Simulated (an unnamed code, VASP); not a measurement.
**SnO in VASP and in the unnamed code**

```
CELL_PARAMETERS angstrom
3.10338 0.00000 0.00000
0.00000 5.67410 0.00000
0.00000 0.00000 4.22197
ATOMIC_POSITIONS crystal
Sn 0.00000 0.23191 0.51314
Sn 0.50000 0.76809 0.01314
O 0.00000 0.89125 0.73686
O 0.50000 0.10875 0.23686
```

Change from the starting cell: strain -0.0750 x Voigt [1, 0, 0, 0, 0, 0], atoms carried along.

Alike in both runs: task single point; functional r2SCAN; k mesh 8 × 6 × 6; occupations gaussian, width 0.05 eV; no spin polarisation.

|  | VASP | unnamed code |
| --- | --- | --- |
| version | VASP 6.6.1 | unnamed code |
| potentials or method | VASP PAW PBE potentials, release 64 (Sn_d, O) | scalar-relativistic, plane waves, PAW |
| plane-wave cutoff (eV) | 520 | 500 |
| valence electrons in the cell | 40 | 40 |

The unnamed code gave:

```
gap on the k mesh at the Fermi level (eV)                     : 1.74
least direct gap on the mesh (eV)                             : 2.15
pressure (GPa)                                                : 5.3
traceless stress, the component that is largest in VASP (GPa) : 6.07
rms of the force components (eV/Å)                            : 0.360
```

What did VASP give for the same quantities?

gap on the k mesh at the Fermi level (eV): 1.73; least direct gap on the mesh (eV): 2.14; pressure (GPa): 5.9; traceless stress, the component that is largest in VASP (GPa): 6.22; rms of the force components (eV/Å): 0.414.

VASP's potentials were made for PBE, not for r2SCAN. Atom by atom the forces differ by 0.067 eV/Å (rms over components). With one functional, cell and mesh, what is left measures potentials, basis and numerics.

Cost of the runs:

|  | VASP | unnamed code |
| --- | --- | --- |
| wall time | not given | 47 s |
| run on | 1 core | 1 thread |
| processor | Intel Xeon 6975P-C (Granite Rapids) | Intel Xeon at 2.5 GHz (Skylake/Cascade Lake) |
| launch command | `mpirun -np 1 vasp_std > vasp.out` | `dft run input.yaml --threads 1 --pin off --max-ram 2560MiB --backend cpu --events-out ev --progress --plain --runs-dir out` |

Each time is that of a single run on a shared host, so it is rough. A time includes anything else that the run computed. The unnamed code was a development build.
